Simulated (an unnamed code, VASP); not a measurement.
## One calculation of IrRu2, two programs

INCAR

```
PREC = Accurate ; ENCUT = 600
EDIFF = 1E-7 ; ISMEAR = 0
SIGMA = 0.1 ; LREAL = F
LASPH = T ; NELM = 100
ALGO = Fast ; ISIF = 3
LWAVE = F ; LCHARG = F
GGA = PE ; IBRION = 2
NSW = 90 ; EDIFFG = -0.04
```

KPOINTS

```
regular mesh
0
Gamma
  6 6 6
```

File POSCAR:

```
IrRu2
1.0
    4.1290634000      0.0000000000      0.0000000000
   -2.0645317000      3.5758738000      0.0000000000
    0.0000000000      0.0000000000      3.0432405400
Ru Ir
2 1
Direct
    0.3333333300      0.6666666700      0.5000000000
    0.6666666700      0.3333333300      0.5000000000
    0.0000000000      0.0000000000      0.5000000000
```

Input for the unnamed code:

```yaml
crystal:
  lattice:
    - [4.1290634, 0.0, 0.0]
    - [-2.0645317, 3.5758738, 0.0]
    - [0.0, 0.0, 3.04324054]
  atoms:
    - { symbol: Ru, position: [0.33333333, 0.66666667, 0.5] }
    - { symbol: Ru, position: [0.66666667, 0.33333333, 0.5] }
    - { symbol: Ir, position: [0.0, 0.0, 0.5] }
basis:
  ecutwfc: 420
kpoints:
  mp_grid: { grid: [6, 6, 6] }
hamiltonian:
  xc: pbe
scf:
  occupations: { method: gaussian, width: 0.1 }
  lower_state_search: "off"
output:
  forces: true
  stress: true
  eigenvalues: true
relax:
  adjacent_minimum: "off"
  f_tol: 0.04
  max_steps: 70
  cell: { stress_tol: 0.4 }
```

Alike in both runs: task relaxation of cell and atoms; functional PBE; k mesh 6 × 6 × 6; occupations gaussian, width 0.1 eV; no spin polarisation.

|  | VASP | unnamed code |
| --- | --- | --- |
| version | VASP 6.6.1 | unnamed code |
| potentials or method | VASP PAW PBE potentials, release 64 (Ru_pv, Ir) | scalar-relativistic, plane waves, PAW |
| plane-wave cutoff (eV) | 600 | 420 |
| valence electrons in the cell | 37 | 49 |

The unnamed code gave:

| Item | Value |
| --- | --- |
| gap on the k mesh at the Fermi level, each at its own relaxed structure (eV) | none |
| relaxed volume (Å³/atom) | 15.39 |
| relaxed length of the cell vector where the two differ most in proportion (Å) | 2.536 |

Q: Estimate VASP's values.

A: gap on the k mesh at the Fermi level, each at its own relaxed structure (eV): none; relaxed volume (Å³/atom): 15.40; relaxed length of the cell vector where the two differ most in proportion (Å): 2.537.

A gap of «none» marks a metal or a gap that the smearing closes. VASP's potentials hold 37 valence electrons a cell and the unnamed code's 49, so a difference there can come from the potentials and not from the codes.

Neither program's run includes spin-orbit coupling.

How long it took:

- unnamed code: 12 s of wall time on 1 thread of an Intel Xeon Gold 6455B (Sapphire Rapids), started by `dft run input.yaml --threads 1 --pin off --max-ram 2560MiB --backend cpu --events-out ev --progress --plain --runs-dir out`.

Each time is that of a single run on a shared host, so it is rough. The unnamed code's time covers its whole relaxation, of 10 steps. The unnamed code was a development build.
